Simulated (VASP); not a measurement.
A run of VASP 6.6.1 is set up as follows.

INCAR

```
SYSTEM = Zn2CdSeS2
ALGO = Normal ; EDIFF = 1E-6
ENCUT = 500 ; GGA = PE
GGA_COMPAT = .False. ; ISIF = 2
ISMEAR = 0 ; LASPH = .True.
LCHARG = .False. ; LREAL = .False.
LWAVE = .False. ; NBANDS = 66
NELM = 120 ; PREC = Accurate
SIGMA = 0.1
```

File KPOINTS:

```
k-points
0
Gamma
  4 2 4
  0 0 0
```

File POSCAR:

```
Zn2CdSeS2
1.0
    3.9927125806      0.0000000000      0.0000000000
    0.0000000000     -8.0450842151      0.0000000000
   -1.9963562903      2.0112710538     -8.6235592421
Zn Cd Se S
4 2 2 4
Direct
    0.3226072399      0.6613036200      0.6452144799
    0.3226072399      0.1613036200      0.6452144799
    0.6719799641      0.8359899820      0.3439599282
    0.6719799641      0.3359899820      0.3439599282
    0.0059264624      0.5029632312      0.0118529248
    0.0059264624      0.0029632312      0.0118529248
    0.4056521917      0.9528260959      0.8113043835
    0.4056521917      0.4528260959      0.8113043835
    0.7468510236      0.6234255118      0.4937020472
    0.7468510236      0.1234255118      0.4937020472
    0.0969831183      0.7984915591      0.1939662365
    0.0969831183      0.2984915591      0.1939662365
```

Potentials or basis: VASP PAW PBE potentials, release 64 (Zn, Cd, Se, S).

Command:

```bash
$ cat potpaw_PBE.64/Zn/POTCAR potpaw_PBE.64/Cd/POTCAR potpaw_PBE.64/Se/POTCAR potpaw_PBE.64/S/POTCAR > POTCAR
$ mpirun -np 1 vasp_std > vasp.out
```

Q: Estimate the pressure.

A: 0.3 GPa.

Q: What does it give for the largest force?

A: 0.028 eV/Å.

Forces in eV/Å, atoms in the order of the input:
```
Zn   0.000 -0.001  0.001
Zn   0.000 -0.001  0.001
Zn   0.000 -0.001  0.000
Zn   0.000 -0.001  0.000
Cd   0.000  0.001  0.002
Cd   0.000  0.001  0.002
Se   0.000  0.000  0.024
Se   0.000  0.000  0.024
S    0.000  0.000  0.001
S    0.000  0.000  0.001
S    0.000  0.000 -0.028
S    0.000  0.000 -0.028
```

Time and hardware: the PBE single point behind this (12 atoms in its input) took 5 min (wall time) on one MPI rank of virtual AMD Turin. The host was shared with other jobs, which can slow a run.
